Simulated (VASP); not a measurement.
# MgZn2O3 (P6_3mc) in VASP: single point with PBE

Aim: the single point of MgZn2O3 with PBE.

Program: VASP 6.6.1. These are calculated values, not measurements. Logs are shortened: lines on timing, memory, paths and dates and some standing lists are left out, and cuts for length are marked.

### Step 1. The cell of the first run

It takes space group P6_3mc (No. 186, hexagonal). The conventional cell has a = 3.281 Å, b = 3.281 Å, c = 15.765 Å, α = 90.00°, β = 90.00°, γ = 120.00°. Within 2.6 Å of Mg (site symmetry 3m) lie 4 O at 1.99 to 2.01 Å. Zn (site symmetry 3m) has 4 O at 1.99 to 2.01 Å within 2.6 Å. Within 2.6 Å of Zn (site symmetry 3m) lie 4 O at 1.99 to 2.01 Å. O (site symmetry 3m) has 4 Zn at 1.99 to 2.01 Å within 2.6 Å. Within 2.6 Å of O (site symmetry 3m) lie 3 Zn at 1.99 Å and 1 Mg at 2.01 Å. Within 2.6 Å of O (site symmetry 3m) lie 3 Mg at 1.99 Å and 1 Zn at 2.01 Å.

### Step 2. Single point, PBE

Contents of INCAR:

```
ALGO = Normal
EDIFF = 1E-7
ENCUT = 520
GGA = PE
ISIF = 2
ISMEAR = 0
LASPH = True
LCHARG = False
LREAL = False
LWAVE = False
NBANDS = 56
NELM = 80
PREC = Accurate
SIGMA = 0.1
```

Contents of KPOINTS:

```
k-points
0
Gamma
  6 6 1
```

Contents of POSCAR:

```
MgZn2O3
1.0
    3.2813832200      0.0000000000      0.0000000000
   -1.6406916100      2.8417612300      0.0000000000
    0.0000000000      0.0000000000     15.7650667900
Mg Zn O
2 4 6
Direct
    0.3333333300      0.6666666700      0.3333333300
    0.6666666700      0.3333333300      0.8333333300
    0.3333333300      0.6666666700      0.0000000000
    0.3333333300      0.6666666700      0.6666666700
    0.6666666700      0.3333333300      0.1666666700
    0.6666666700      0.3333333300      0.5000000000
    0.3333333300      0.6666666700      0.1273666600
    0.3333333300      0.6666666700      0.4607000000
    0.3333333300      0.6666666700      0.7940333300
    0.6666666700      0.3333333300      0.2940333300
    0.6666666700      0.3333333300      0.6273666600
    0.6666666700      0.3333333300      0.9607000000
```

Potentials or basis: VASP PAW PBE potentials, release 64 (Mg, Zn, O).

On the command line:

```console
$ cat potpaw_PBE.64/Mg/POTCAR potpaw_PBE.64/Zn/POTCAR potpaw_PBE.64/O/POTCAR > POTCAR
$ mpirun -np 1 vasp_std > vasp.out
```

OUTCAR:

```text
EDIFF = 1E-7
   ENCUT = 520
   GGA = PE
   ISIF = 2
   ISMEAR = 0
   LASPH = True
   LREAL = False
   NELM = 80
   PREC = Accurate

 ion  position               nearest neighbor table
   1  0.333  0.667  0.333-  10 1.99  10 1.99  10 1.99   8 2.01   5 3.24   5 3.24   5 3.24   6 3.24
                             6 3.24   6 3.24
   2  0.667  0.333  0.833-   9 1.99   9 1.99   9 1.99  12 2.01   4 3.24   4 3.24   4 3.24   3 3.24
                             3 3.24   3 3.24
   3  0.333  0.667  0.000-  12 1.99  12 1.99  12 1.99   7 2.01   2 3.24   2 3.24   2 3.24
   4  0.333  0.667  0.667-  11 1.99  11 1.99  11 1.99   9 2.01   2 3.24   2 3.24   2 3.24
   5  0.667  0.333  0.167-   7 1.99   7 1.99   7 1.99  10 2.01   1 3.24   1 3.24   1 3.24
   6  0.667  0.333  0.500-   8 1.99   8 1.99   8 1.99  11 2.01   1 3.24   1 3.24   1 3.24
   7  0.333  0.667  0.127-   5 1.99   5 1.99   5 1.99   3 2.01
   8  0.333  0.667  0.461-   6 1.99   6 1.99   6 1.99   1 2.01
   9  0.333  0.667  0.794-   2 1.99   2 1.99   2 1.99   4 2.01
  10  0.667  0.333  0.294-   1 1.99   1 1.99   1 1.99   5 2.01
  11  0.667  0.333  0.627-   4 1.99   4 1.99   4 1.99   6 2.01
  12  0.667  0.333  0.961-   3 1.99   3 1.99   3 1.99   2 2.01

  LATTYP: Found a hexagonal cell.
 ALAT       =     3.2813832200
 C/A-ratio  =     4.8043967233

  Lattice vectors:

 A1 = (   3.2813832200,   0.0000000000,   0.0000000000)
 A2 = (  -1.6406916100,   2.8417612300,   0.0000000000)
 A3 = (   0.0000000000,   0.0000000000,  15.7650667900)

Analysis of symmetry for initial positions (statically):
=====================================================================
 Subroutine PRICEL returns:
 Original cell was already a primitive cell.

 Routine SETGRP: Setting up the symmetry group for a
 hexagonal supercell.

 Subroutine GETGRP returns: Found 12 space group operations
 (whereof  6 operations were pure point group operations)
 out of a pool of 24 trial point group operations.

The static configuration has the point symmetry C_3v.
 The point group associated with its full space group is C_6v.

Analysis of symmetry for dynamics (positions and initial velocities):
=====================================================================
 Subroutine PRICEL returns:
 Original cell was already a primitive cell.

 Routine SETGRP: Setting up the symmetry group for a
 hexagonal supercell.

[... 115 lines left out ...]
   POTIM  = 0.5000    time-step for ionic-motion
   TEBEG  =    0.0;   TEEND  =   0.0 temperature during run
   PSTRESS=    0.0 pullay stress
   NELECT =      88.0000    total number of electrons
   NUPDOWN=      -1.0000    fix difference up-down
   EMIN   =  10.00;   EMAX   =-10.00  energy-range for DOS
   EFERMI =   0.00;   METHOD = LEGACY
   ISMEAR =     0;   SIGMA  =   0.10  broadening in eV -4-tet -1-fermi 0-gaus
   EFERMI_NEDOS =   21; number of points for ismear=-14 and -15
   IALGO  =     38    algorithm
   IMIX   =      4    mixing-type and parameters
     AMIX     =   0.40;   BMIX     =  1.00
     AMIX_MAG =   1.60;   BMIX_MAG =  1.00
  volume/ion in A,a.u.               =      12.25        82.67
  Fermi-wavevector in a.u.,A,eV,Ry     =   1.379714  2.607281 25.900180  1.903610
  Thomas-Fermi vector in A             =   2.504658
   LORBIT       =      0    0 simple, 1 ext, 2 COOP (PROOUT), +10 PAW based schemes
   GGA     = PE    functional components
   LHFCALC =     F    Hartree Fock is set to
   AEXX    =    0.0000 exact exchange contribution
   IVDW    =     0    specifies the selected vdW correction
   LEPSILON=     F    determine dielectric tensor
   LRPA    =     F    only Hartree local field effects (RPA)
 non-spin polarized calculation
 Gauss-broadening in eV      SIGMA  =   0.10
  energy-cutoff  :      520.00
  volume of cell :      147.01
 maximum number of plane-waves:      3984
   NGX = 13   NGY = 13   NGZ = 59

 number of electron      88.0000052 magnetization

 Free energy of the ion-electron system (eV)
  ---------------------------------------------------
  ext. energy  EPLUGINS =         0.00000000
  ---------------------------------------------------
  free energy    TOTEN  =       -59.26535481 eV

  energy without entropy =      -59.26535481  energy(sigma->0) =      -59.26535481

 E-fermi :   1.6131     XC(G=0): -10.3610

 val. band max:        1.1185188260   @ k =   0.0000   0.0000   0.0000
 cond. band min:       2.4305017580   @ k =   0.0000   0.0000   0.0000
 fundamental gap:      1.3119829321
 Fermi energy:         1.6131196329

 k-point     1 :       0.0000    0.0000    0.0000
  band No.  band energies     occupation
      1     -16.4298      2.00000
      2     -16.3679      2.00000
      3     -16.1238      2.00000
      4     -16.0144      2.00000
      5     -15.5710      2.00000
      6     -15.5227      2.00000
[... 402 lines left out ...]
     55       9.8413      0.00000
     56       9.8413      0.00000

------------------------ aborting loop because EDIFF is reached ----------------------------------------

  FORCE on cell =-STRESS in cart. coord.  units (eV):
  Direction    XX          YY          ZZ          XY          YZ          ZX
  --------------------------------------------------------------------------------------
  -------------------------------------------------------------------------------------
  Total        1.1363228      1.1363228      0.1913823      0.0000000      0.0000000      0.0000000
  in kB       12.3843135     12.3843135      2.0857971      0.0000000      0.0000000      0.0000000
  external PRESSURE =       8.9514747 kB  Pullay stress =       0.0000000 kB

 VOLUME and BASIS-vectors are now :
 -----------------------------------------------------------------------------
  energy-cutoff  :      520.00
  volume of cell :      147.01
      direct lattice vectors                 reciprocal lattice vectors
     3.281383220  0.000000000  0.000000000     0.304749532  0.175947224  0.000000000
    -1.640691610  2.841761230  0.000000000     0.000000000  0.351894448  0.000000000
     0.000000000  0.000000000 15.765066790     0.000000000  0.000000000  0.063431384

 POSITION                                       TOTAL-FORCE (eV/Angst)
 -----------------------------------------------------------------------------------
     -0.00000      1.89451      5.25502         0.000000      0.000000     -0.265151
      1.64069      0.94725     13.13756        -0.000000      0.000000     -0.265151
     -0.00000      1.89451      0.00000         0.000000      0.000000      0.154601
     -0.00000      1.89451     10.51004         0.000000     -0.000000      0.142746
      1.64069      0.94725      2.62751        -0.000000      0.000000      0.142746
      1.64069      0.94725      7.88253         0.000000     -0.000000      0.154601
     -0.00000      1.89451      2.00794         0.000000     -0.000000     -0.054927
     -0.00000      1.89451      7.26297         0.000000      0.000000     -0.307507
     -0.00000      1.89451     12.51799        -0.000000     -0.000000      0.330238
      1.64069      0.94725      4.63546         0.000000      0.000000      0.330238
      1.64069      0.94725      9.89048        -0.000000      0.000000     -0.054927
      1.64069      0.94725     15.14550        -0.000000      0.000000     -0.307507
 -----------------------------------------------------------------------------------
    total drift:                                0.000010     -0.000009      0.000377

  FREE ENERGIE OF THE ION-ELECTRON SYSTEM (eV)
  ---------------------------------------------------
  free  energy   TOTEN  =       -59.2653548105 eV

  energy  without entropy=      -59.2653548105  energy(sigma->0) =      -59.26535481
```

OSZICAR:

```text
N       E                     dE             d eps       ncg     rms          rms(c)
DAV:   1     0.988380499883E+03    0.98838E+03   -0.40882E+04   784   0.202E+03
DAV:   2     0.108852526494E+03   -0.87953E+03   -0.82480E+03   800   0.522E+02
DAV:   3    -0.599706215653E+02   -0.16882E+03   -0.16406E+03   856   0.206E+02
[... 11 lines left out ...]
DAV:  15    -0.592653513525E+02    0.85929E-06   -0.14970E-05  1072   0.369E-02    0.107E-02
DAV:  16    -0.592653551081E+02   -0.37556E-05   -0.11812E-05   952   0.269E-02    0.430E-03
DAV:  17    -0.592653549319E+02    0.17623E-06   -0.20769E-06  1008   0.121E-02    0.159E-03
DAV:  18    -0.592653548247E+02    0.10723E-06   -0.50245E-07   848   0.738E-03    0.895E-04
DAV:  19    -0.592653548105E+02    0.14161E-07   -0.68304E-08   592   0.381E-03
   1 F= -.59265355E+02 E0= -.59265355E+02  d E =-.867517E-13
```

It took 66 s on 1 thread of Intel Xeon Platinum 8375C at 2.90GHz (Ice Lake), shared host; peak memory 0.26 GiB.

Results:

| Item | Value |
| --- | --- |
| Free energy | -59.2654 eV |
| Pressure | 0.9 GPa |
| Largest force | 0.330 eV/Å |
| Band gap on the k mesh | 1.31 eV, direct |

Forces on the atoms (eV/Å):
```
Mg   0.000  0.000 -0.265
Mg   0.000  0.000 -0.265
Zn   0.000  0.000  0.155
Zn   0.000  0.000  0.143
Zn   0.000  0.000  0.143
Zn   0.000  0.000  0.155
O    0.000  0.000 -0.055
O    0.000  0.000 -0.308
O    0.000  0.000  0.330
O    0.000  0.000  0.330
O    0.000  0.000 -0.055
O    0.000  0.000 -0.308
```

Stress tensor (GPa, compression positive):
```
1.24 0.00 0.00
0.00 1.24 0.00
0.00 0.00 0.21
```

Expect the measured gap to be larger: semilocal functionals such as PBE lack the derivative discontinuity.
